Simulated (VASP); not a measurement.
# SrZn2N2 (I-42m) in VASP: single point with PBEsol

Aim: the single point of SrZn2N2 with PBEsol.

Program: VASP 6.6.1. These are calculated values, not measurements. Logs are shortened: lines on timing, memory, paths and dates and some standing lists are left out, and cuts for length are marked.

## (1) The cell of the first run

It takes space group I-42m (No. 121, tetragonal). Conventional cell: a = 6.332 Å, b = 6.332 Å, c = 7.753 Å, α = 90.00°, β = 90.00°, γ = 90.00°. Sr (site symmetry 222) has 8 N at 2.72 to 3.44 Å and 8 Zn at 3.01 to 3.26 Å within 3.6 Å. Zn (site symmetry m) has 3 N at 1.89 to 2.00 Å and 1 Zn at 2.43 Å within 2.5 Å. Within 2.5 Å of N (site symmetry m) lie 3 Zn at 1.89 to 2.00 Å.

## (2) Single point, PBEsol (atoms displaced along a vibrational mode, then relaxed in part)

INCAR

```
SYSTEM = SrZn2N2
  PREC = Accurate
  ENCUT = 520
  EDIFF = 1E-6
  ISMEAR = 0
  SIGMA = 0.05
  LREAL = .FALSE.
  LASPH = .TRUE.
  NELM = 100
  ALGO = Normal
  ISIF = 2
  LWAVE = .FALSE.
  LCHARG = .FALSE.
  GGA = PS
  NBANDS = 55
```

KPOINTS

```
Automatic mesh
0
G
  8 8 8
  0 0 0
```

POSCAR

```
SrZn2N2
1.0
   -3.1659690538      3.1659690538      3.8765811978
    3.1659690538     -3.1659690538      3.8765811978
    3.1659690538      3.1659690538     -3.8765811978
Sr Zn N
2 4 4
Direct
    0.2500000000      0.2500000000      0.0000000000
    0.7500000000      0.7500000000      0.0000000000
    0.8386061485      0.3386061485      0.2281899819
    0.1104161666      0.6104161666      0.7718100181
    0.3895838334      0.1613938515      0.5000000000
    0.6613938515      0.8895838334      0.5000000000
    0.4020622241      0.9020622241      0.1567327451
    0.7453294790      0.2453294790      0.8432672549
    0.7546705210      0.5979377759      0.5000000000
    0.0979377759      0.2546705210      0.5000000000
```

Potentials or basis: VASP PAW PBE potentials, release 64 (Sr_sv, Zn, N).

Command:

```bash
cat potpaw_PBE.64/Sr_sv/POTCAR potpaw_PBE.64/Zn/POTCAR potpaw_PBE.64/N/POTCAR > POTCAR
mpirun -np 1 vasp_std > vasp.out
```

OUTCAR:

```text
SYSTEM = SrZn2N2
   PREC = Accurate
   ENCUT = 520
   EDIFF = 1E-6
   ISMEAR = 0
   LREAL = .FALSE.
   LASPH = .TRUE.
   NELM = 100
   ISIF = 2
   GGA = PS

 ion  position               nearest neighbor table
   1  0.250  0.250  0.000-   8 2.72   7 2.72  10 2.72   9 2.72   3 3.01   6 3.01   4 3.01   5 3.01
                             6 3.26   4 3.26   3 3.26   5 3.26  10 3.44   7 3.44   8 3.44   9 3.44
   2  0.750  0.750  0.000-   8 2.72   7 2.72   9 2.72  10 2.72   3 3.01   5 3.01   4 3.01   6 3.01
                             5 3.26   4 3.26   3 3.26   6 3.26   9 3.44   7 3.44   8 3.44  10 3.44
   3  0.839  0.339  0.228-   8 1.89   9 2.00  10 2.00   4 2.43   2 3.01   1 3.01   2 3.26   1 3.26

   4  0.110  0.610  0.772-   7 1.89   9 2.00  10 2.00   3 2.43   1 3.01   2 3.01   2 3.26   1 3.26

   5  0.390  0.161  0.500-  10 1.89   8 2.00   7 2.00   6 2.43   2 3.01   1 3.01   2 3.26   1 3.26

   6  0.661  0.890  0.500-   9 1.89   8 2.00   7 2.00   5 2.43   1 3.01   2 3.01   1 3.26   2 3.26

   7  0.402  0.902  0.157-   4 1.89   5 2.00   6 2.00   2 2.72   1 2.72   1 3.44   2 3.44
   8  0.745  0.245  0.843-   3 1.89   5 2.00   6 2.00   2 2.72   1 2.72   2 3.44   1 3.44
   9  0.755  0.598  0.500-   6 1.89   4 2.00   3 2.00   2 2.72   1 2.72   2 3.44   1 3.44
  10  0.098  0.255  0.500-   5 1.89   4 2.00   3 2.00   1 2.72   2 2.72   1 3.44   2 3.44

  LATTYP: Found a body centered tetragonal cell.
 ALAT       =     6.3319381076
 C/A-ratio  =     1.2244532817

  Lattice vectors:

 A1 = (  -3.1659690538,   3.1659690538,   3.8765811978)
 A2 = (   3.1659690538,  -3.1659690538,   3.8765811978)
 A3 = (   3.1659690538,   3.1659690538,  -3.8765811978)

Analysis of symmetry for initial positions (statically):
=====================================================================
 Subroutine PRICEL returns:
 Original cell was already a primitive cell.

 Routine SETGRP: Setting up the symmetry group for a
 body centered tetragonal supercell.

 Subroutine GETGRP returns: Found  8 space group operations
 (whereof  4 operations were pure point group operations)
 out of a pool of 16 trial point group operations.

The static configuration has the point symmetry S_4 .
 The point group associated with its full space group is D_2d.

Analysis of symmetry for dynamics (positions and initial velocities):
=====================================================================
 Subroutine PRICEL returns:
 Original cell was already a primitive cell.

 Routine SETGRP: Setting up the symmetry group for a
 body centered tetragonal supercell.

 Subroutine GETGRP returns: Found  8 space group operations
 (whereof  4 operations were pure point group operations)
 out of a pool of 16 trial point group operations.

The dynamic configuration has the point symmetry S_4 .
 The point group associated with its full space group is D_2d.

 Subroutine INISYM returns: Found  8 space group operations
 (whereof  4 operations are pure point group operations),
 and found     1 'primitive' translations

----------------------------------------------------------------------------------------

                                     Primitive cell

  volume of cell :     155.4255

  direct lattice vectors                    reciprocal lattice vectors
    -3.165969054  3.165969054  3.876581198     0.000000000  0.157929529  0.128979628
     3.165969054 -3.165969054  3.876581198     0.157929529  0.000000000  0.128979628
     3.165969054  3.165969054 -3.876581198     0.157929529  0.157929529  0.000000000

  length of vectors
     5.922381437  5.922381437  5.922381437     0.203905567  0.203905567  0.223346081

  position of ions in fractional coordinates (direct lattice)
     0.250000000  0.250000000  0.000000000
     0.750000000  0.750000000  0.000000000
     0.838606148  0.338606148  0.228189982
     0.110416167  0.610416167  0.771810018
     0.389583833  0.161393852  0.500000000
     0.661393852  0.889583833  0.500000000
     0.402062224  0.902062224  0.156732745
     0.745329479  0.245329479  0.843267255
     0.754670521  0.597937776  0.500000000
     0.097937776  0.254670521  0.500000000

  ion indices of the primitive-cell ions
   primitive index   ion index
                 1           1
                 2           2
                 3           3
                 4           4
                 5           5
                 6           6
                 7           7
                 8           8
                 9           9
                10          10

----------------------------------------------------------------------------------------

 KPOINTS: Automatic mesh

Automatic generation of k-mesh.
 Grid dimensions read from file:
 generate k-points for:    8    8    8

 Generating k-lattice:

  Cartesian coordinates                     Fractional coordinates (reciprocal lattice)
     0.000000000  0.019741191  0.016122453     0.125000000  0.000000000  0.000000000
     0.019741191  0.000000000  0.016122453     0.000000000  0.125000000  0.000000000
     0.019741191  0.019741191  0.000000000     0.000000000  0.000000000  0.125000000

  Length of vectors
     0.025488196  0.025488196  0.027918260

  Shift w.r.t. Gamma in fractional coordinates (k-lattice)
     0.000000000  0.000000000  0.000000000

 Subroutine IBZKPT returns following result:
 ===========================================

 Found     59 irreducible k-points:

 Following reciprocal coordinates:
            Coordinates               Weight
  0.000000  0.000000  0.000000      1.000000
  0.125000  0.000000  0.000000      8.000000
  0.250000  0.000000  0.000000      8.000000
  0.375000 -0.000000  0.000000      8.000000
  0.500000  0.000000  0.000000      4.000000
  0.125000  0.125000  0.000000      8.000000
[... 16 lines left out ...]
  0.250000  0.125000  0.125000     16.000000
  0.375000  0.125000  0.125000      8.000000
 [... further k-points ...]
   k-points           NKPTS =     59   k-points in BZ     NKDIM =     59   number of bands    NBANDS=     55
   number of dos      NEDOS =    301   number of ions     NIONS =     10
   total plane-waves  NPLWV = 110592
   dimension x,y,z NGX =    48 NGY =   48 NGZ =   48
   dimension x,y,z NGXF=    96 NGYF=   96 NGZF=   96
   ions per type =               2   4   4
   NGX,Y,Z   is equivalent  to a cutoff of  13.47, 13.47, 13.47 a.u.
   NGXF,Y,Z  is equivalent  to a cutoff of  26.95, 26.95, 26.95 a.u.
 SYSTEM =  SrZn2N2
   PREC   = accura    normal or accurate (medium, high low for compatibility)
   ISTART =      0    job   : 0-new  1-cont  2-samecut
   ICHARG =      2    charge: 1-file 2-atom 10-const
   ISPIN  =      1    spin polarized calculation?
   LNONCOLLINEAR =      F non collinear calculations
   LSORBIT =      F    spin-orbit coupling
   LASPH  =      T    aspherical Exc in radial PAW
   ENCUT  =  520.0 eV  38.22 Ry    6.18 a.u.  11.01 11.01 11.01*2*pi/ulx,y,z
   NELM   =    100;   NELMIN=  2; NELMDL= -5     # of ELM steps
   EDIFF  = 0.1E-05   stopping-criterion for ELM
   LREAL  =      F    real-space projection
[... 7 lines left out ...]
   TEBEG  =    0.0;   TEEND  =   0.0 temperature during run
   PSTRESS=    0.0 pullay stress
   NELECT =      88.0000    total number of electrons
   NUPDOWN=      -1.0000    fix difference up-down
   EMIN   =  10.00;   EMAX   =-10.00  energy-range for DOS
   EFERMI =   0.00;   METHOD = LEGACY
   ISMEAR =     0;   SIGMA  =   0.05  broadening in eV -4-tet -1-fermi 0-gaus
   EFERMI_NEDOS =   21; number of points for ismear=-14 and -15
   IALGO  =     38    algorithm
   IMIX   =      4    mixing-type and parameters
     AMIX     =   0.40;   BMIX     =  1.00
     AMIX_MAG =   1.60;   BMIX_MAG =  1.00
  volume/ion in A,a.u.               =      15.54       104.89
  Fermi-wavevector in a.u.,A,eV,Ry     =   1.354342  2.559335 24.956378  1.834242
  Thomas-Fermi vector in A             =   2.481522
   LORBIT       =      0    0 simple, 1 ext, 2 COOP (PROOUT), +10 PAW based schemes
   GGA     = PS    functional components
   LHFCALC =     F    Hartree Fock is set to
   AEXX    =    0.0000 exact exchange contribution
   IVDW    =     0    specifies the selected vdW correction
   LEPSILON=     F    determine dielectric tensor
   LRPA    =     F    only Hartree local field effects (RPA)
 non-spin polarized calculation
 Gauss-broadening in eV      SIGMA  =   0.05
  energy-cutoff  :      520.00
  volume of cell :      155.43
 maximum number of plane-waves:      4238
 NGX is ok and might be reduce to    48

 number of electron      88.0000042 magnetization

 Free energy of the ion-electron system (eV)
  ---------------------------------------------------
  ext. energy  EPLUGINS =         0.00000000
  ---------------------------------------------------
  free energy    TOTEN  =       -46.68883980 eV

  energy without entropy =      -46.68883980  energy(sigma->0) =      -46.68883980

 E-fermi :   2.6709     XC(G=0): -10.5262

 val. band max:        2.3645000442   @ k =   0.0000   0.0000   0.0000
 cond. band min:       2.9945997626   @ k =   0.0000   0.0000   0.0000
 fundamental gap:      0.6300997184
 Fermi energy:         2.6708847880

 k-point     1 :       0.0000    0.0000    0.0000
  band No.  band energies     occupation
      1     -31.9749      2.00000
      2     -31.9475      2.00000
      3     -14.3473      2.00000
      4     -14.1800      2.00000
      5     -14.1800      2.00000
      6     -14.0706      2.00000
[... 47 lines left out ...]
     54       8.1198      0.00000
     55       9.3788      0.00000

 k-point     2 :       0.1250    0.0000    0.0000
  band No.  band energies     occupation
      1     -31.9738      2.00000
      2     -31.9485      2.00000
      3     -14.3437      2.00000
      4     -14.1806      2.00000
      5     -14.1789      2.00000
      6     -14.1021      2.00000
[... 47 lines left out ...]
     54       8.2048      0.00000
     55       9.0699      0.00000

 k-point     3 :       0.2500    0.0000    0.0000
  band No.  band energies     occupation
      1     -31.9707      2.00000
      2     -31.9514      2.00000
      3     -14.3329      2.00000
      4     -14.1815      2.00000
      5     -14.1774      2.00000
      6     -14.1601      2.00000
[... 1152 lines left out ...]
 k-point    23 :       0.2500    0.1250    0.1250
  band No.  band energies     occupation
      1     -31.9658      2.00000
      2     -31.9561      2.00000
      3     -14.3099      2.00000
      4     -14.2670      2.00000
      5     -14.2282      2.00000
      6     -14.1692      2.00000
[... 47 lines left out ...]
     54       7.8073      0.00000
     55       7.9085      0.00000

 k-point    24 :       0.3750    0.1250    0.1250
  band No.  band energies     occupation
      1     -31.9609      2.00000
      2     -31.9609      2.00000
      3     -14.2924      2.00000
      4     -14.2727      2.00000
      5     -14.2193      2.00000
      6     -14.2184      2.00000
[... 47 lines left out ...]
     54       7.7899      0.00000
     55       7.8704      0.00000

 [... further k-points ...]

------------------------ aborting loop because EDIFF is reached ----------------------------------------

  FORCE on cell =-STRESS in cart. coord.  units (eV):
  Direction    XX          YY          ZZ          XY          YZ          ZX
  --------------------------------------------------------------------------------------
  -------------------------------------------------------------------------------------
  Total        0.7068706      0.7068706      0.3484535      0.0000000      0.0000000      0.0000000
  in kB        7.2866567      7.2866567      3.5919738      0.0000000      0.0000000      0.0000000
  external PRESSURE =       6.0550957 kB  Pullay stress =       0.0000000 kB

 VOLUME and BASIS-vectors are now :
 -----------------------------------------------------------------------------
  energy-cutoff  :      520.00
  volume of cell :      155.43
      direct lattice vectors                 reciprocal lattice vectors
    -3.165969054  3.165969054  3.876581198     0.000000000  0.157929529  0.128979628
     3.165969054 -3.165969054  3.876581198     0.157929529  0.000000000  0.128979628
     3.165969054  3.165969054 -3.876581198     0.157929529  0.157929529  0.000000000

 POSITION                                       TOTAL-FORCE (eV/Angst)
 -----------------------------------------------------------------------------------
      0.00000      0.00000      1.93829         0.000000     -0.000000     -0.000000
      0.00000      0.00000      5.81487         0.000000     -0.000000      0.000000
     -0.86054      2.30543      3.67896        -0.001381     -0.001381     -0.003206
      4.02651      0.86054     -0.19762         0.001381      0.001381     -0.003206
      0.86054      2.30543      0.19762         0.001381     -0.001381      0.003206
      2.30543      0.86054      4.07420        -0.001381      0.001381      0.003206
      2.07920     -1.08677      4.44796        -0.004249     -0.004249      0.022547
      1.08677      4.25274      0.57138         0.004249      0.004249      0.022547
      1.08677      2.07920      3.30521         0.004249     -0.004249     -0.022547
      2.07920      1.08677     -0.57138        -0.004249      0.004249     -0.022547
 -----------------------------------------------------------------------------------
    total drift:                                0.000008      0.000008      0.000007

  FREE ENERGIE OF THE ION-ELECTRON SYSTEM (eV)
  ---------------------------------------------------
  free  energy   TOTEN  =       -46.6888397987 eV

  energy  without entropy=      -46.6888397987  energy(sigma->0) =      -46.68883980
```

Wall time 13 min (1 thread of Intel Xeon 8481C, shared host); peak memory 0.59 GiB.

Results:

```
Free energy            : -46.6888 eV
Pressure               : 0.6 GPa
Largest force          : 0.023 eV/Å
Band gap on the k mesh : 0.63 eV
```

Forces on the atoms (eV/Å):
```
Sr   0.000  0.000  0.000
Sr   0.000  0.000  0.000
Zn  -0.001 -0.001 -0.003
Zn   0.001  0.001 -0.003
Zn   0.001 -0.001  0.003
Zn  -0.001  0.001  0.003
N   -0.004 -0.004  0.023
N    0.004  0.004  0.023
N    0.004 -0.004 -0.023
N   -0.004  0.004 -0.023
```

Stress tensor (GPa, compression positive):
```
0.73 0.00 0.00
0.00 0.73 0.00
0.00 0.00 0.36
```

Caveat: the cell differs from its parent crystal (atoms displaced along a vibrational mode, then relaxed in part); semilocal functionals underestimate gaps, and a narrow one can read as zero; the PAW data sets were made with another functional, which shifts forces and pressure a little. A k mesh can miss the band edges.
